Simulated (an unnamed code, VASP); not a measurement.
# Rb: VASP beside the unnamed code

```xyz
2
Lattice="0.0000 4.5929 4.5929 4.5929 0.0000 4.5929 4.5929 4.5929 0.0000" Properties=species:S:1:pos:R:3 pbc="T T T"
Rb   -1.1482   -1.1482   -1.1482
Rb    1.1482    1.1482    1.1482
```

Alike in both runs: task relaxation of cell and atoms; functional LDA; k mesh 7 × 7 × 7; occupations fermi-dirac, width 0.08 eV; no spin polarisation.

|  | VASP | unnamed code |
| --- | --- | --- |
| version | VASP 6.6.1 | unnamed code |
| potentials or method | VASP PAW LDA potentials, release 64 (Rb_sv) | PAW with the unnamed code's default frozen-core files, scalar-relativistic |
| plane-wave cutoff (eV) | 600 | 420 |
| valence electrons in the cell | 18 | 18 |

|  | VASP | unnamed code | unnamed code less VASP |
| --- | --- | --- | --- |
| relaxed volume (Å³/atom) | 119.19 | 118.43 | -0.762 |
| relaxed cell length with the largest relative difference (Å) | 6.960 | 6.945 | -0.0149 |

LDA's correlation is that of Perdew and Zunger in VASP and of Perdew and Wang (1992) in the unnamed code.

Noted on VASP's run: the volume moved by over 15 %.

How long it took:

- unnamed code: 12 s of wall time on 1 thread of an Arm Neoverse V1, started by `dft run input.yaml --threads 1 --pin off --max-ram 2048MiB --backend cpu --events-out ev --progress --plain --runs-dir out`.

Each run was timed once on a host shared with other jobs, which can slow it. The unnamed code's time covers its whole relaxation, of 5 steps. The unnamed code was a development build. These times show the scale of the cost.
